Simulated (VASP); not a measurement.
Input of a VASP 6.6.1 run:

INCAR

```
ALGO = Normal ; EDIFF = 1E-6
ENCUT = 520 ; GGA = PE
ISIF = 2 ; ISMEAR = -1
LASPH = True ; LCHARG = False
LREAL = Auto ; LWAVE = False
NBANDS = 268 ; NELECT = 470.0
NELM = 80 ; PREC = Accurate
SIGMA = 0.01
```

Contents of KPOINTS:

```
k-points
0
Gamma
  1 1 1
```

The input POSCAR:

```
LiTe36Mo18
1.0
   10.4191193500      0.0000000000      0.0000000000
   -5.2095596700      9.0232220400      0.0000000000
    0.0000000000      0.0000000000     13.7729284500
Te Mo Li
36 18 1
Direct
    0.1058169745      0.2166401305      0.6133106718
    0.2269576470      0.1118539470      0.1206218420
    0.2238847183      0.1112805377      0.3833732978
    0.1072064103      0.2204630443      0.8801383122
    0.1057716116      0.5555051153      0.6132961505
    0.2310398709      0.4484670755      0.1190419311
    0.2316169295      0.4487614271      0.3821959882
    0.1071810472      0.5530308329      0.8801179099
    0.1088236919      0.8875588969      0.6207263060
    0.2269393288      0.7809828871      0.1207449096
    0.2239315199      0.7785712209      0.3832335308
    0.1084076549      0.8873472208      0.8753957478
    0.4404519674      0.2179889835      0.6133789942
    0.5593647352      0.1126048983      0.1205287609
    0.5628892570      0.1143183660      0.3860422291
    0.4430324062      0.2222434504      0.8796875003
    0.4392454615      0.5528499662      0.6174386247
    0.5658760405      0.4363372621      0.1290965829
    0.5614042743      0.4457615010      0.3827734254
    0.4348853770      0.5507520460      0.8582402822
    0.4404410298      0.8888378192      0.6133374635
    0.5658657357      0.7952592730      0.1285576997
    0.5613760021      0.7814515667      0.3827851150
    0.4429982204      0.8871767717      0.8796537384
    0.7754812929      0.2208996954      0.6206743926
    0.8960684540      0.1149298993      0.1207540579
    0.8970314535      0.1172325135      0.3827817025
    0.7749680550      0.2205938179      0.8756121143
    0.7771406730      0.5550844230      0.6133049359
    0.8960561728      0.4470969441      0.1206534257
    0.8970837344      0.4456746140      0.3829455021
    0.7724215257      0.5533051251      0.8794751272
    0.7772175565      0.8884335290      0.6133359387
    0.8923725224      0.7791114935      0.1206431883
    0.8950105464      0.7805290581      0.3851528757
    0.7724492836      0.8853871671      0.8795250802
    0.1195153376      0.2275648312      0.2509024143
    0.2233486265      0.1173997487      0.7477340812
    0.1192164176      0.5575805380      0.2509242688
    0.2035104517      0.4349276769      0.7435174035
    0.1132907890      0.8897606603      0.2515534741
    0.2233402282      0.7722530787      0.7477039496
    0.4467657649      0.2175544380      0.2546713295
    0.5457781470      0.1060653274      0.7474494649
    0.4525454424      0.5593484210      0.2512278353
    0.5574686242      0.4368690012      0.7433334920
    0.4470830302      0.8949511565      0.2546445379
    0.5575396857      0.7870493454      0.7433340729
    0.7817049430      0.2239707713      0.2514426770
    0.8890752439      0.1050680118      0.7478146741
    0.7885261633      0.5598473558      0.2541358588
    0.8890207283      0.4502946932      0.7478151097
    0.7881020918      0.8942215945      0.2540358801
    0.8785768115      0.7724352752      0.7473179025
    0.5263354806      0.5953148417      0.0203162313
```

Potentials or basis: VASP PAW PBE potentials, release 64 (Te, Mo_sv, Li_sv).

Launch:

```sh
$ cat potpaw_PBE.64/Te/POTCAR potpaw_PBE.64/Mo_sv/POTCAR potpaw_PBE.64/Li_sv/POTCAR > POTCAR
$ mpirun -np 1 vasp_gam > vasp.out
```

(1) What does it give for the largest force?

## Answers

(1) 0.024 eV/Å.

Caveat: the k points lie up to 0.70 Å⁻¹ apart; the cell carries a net charge on a neutralising background, which shifts energy and pressure.

Cost: the PBE single point behind this (55 atoms in its input) took 18 min of wall time on one MPI rank of AMD EPYC 7R13 (Zen 3). The host was shared with other jobs, which can slow a run.
